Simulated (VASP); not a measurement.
Here is a VASP 6.6.1 calculation.

File INCAR:

```
SYSTEM = B2AsH2
ALGO = Normal
EDIFF = 1E-6
EDIFFG = -0.04
ENCUT = 600
GGA = PE
IBRION = 2
ISIF = 3
ISMEAR = 0
LASPH = .True.
LCHARG = .False.
LREAL = .False.
LWAVE = .False.
NELM = 60
NSW = 90
PREC = Accurate
SIGMA = 0.1
```

File KPOINTS:

```
k-points
0
Gamma
  6 6 4
  0 0 0
```

File POSCAR:

```
B2AsH2
1.0
    3.7066116600      0.0000000000      0.0000000000
    0.0000000000      3.7066116600      0.0000000000
    0.0000000000      0.0000000000      4.1272544500
B H As
2 2 1
Direct
    0.0000000000      0.0000000000      0.1499522300
    0.0000000000      0.0000000000      0.8500477700
    0.0000000000      0.5000000000      0.0000000000
    0.5000000000      0.0000000000      0.0000000000
    0.0000000000      0.0000000000      0.5000000000
```

Potentials or basis: VASP PAW PBE potentials, release 64 (B, H, As).

The run is started by

```sh
$ cat potpaw_PBE.64/B/POTCAR potpaw_PBE.64/H/POTCAR potpaw_PBE.64/As/POTCAR > POTCAR
$ mpirun -np 1 vasp_std > vasp.out
```

Estimate the relaxed cell.

a = 3.148 Å, b = 3.148 Å, c = 5.286 Å, α = 90.00°, β = 90.00°, γ = 90.00°.

What does it give for the relaxed volume?

10.48 Å³/atom.

Predict the space group after relaxing (to 0.1 Å).

P4/mmm (No. 123).

Forces on the atoms (eV/Å):
```
B    0.000  0.000  0.008
B    0.000  0.000 -0.008
H    0.000  0.000  0.000
H    0.000  0.000  0.000
As   0.000  0.000  0.000
```

Caveat: the k points lie up to 0.33 Å⁻¹ apart in the final cell, too coarse for converged energies and pressures of a metal; a cell axis changed by over 15 % at a fixed basis, so the end point is rough; an odd number of electrons without spin polarisation forces a metal; a magnetic or distorted state may lie lower.

The PBE cell relaxation behind this (5 atoms in its input) took 6.8 min of wall time on one MPI rank of Intel Xeon Platinum 8488C (Sapphire Rapids). The host was shared, so the time is rough.
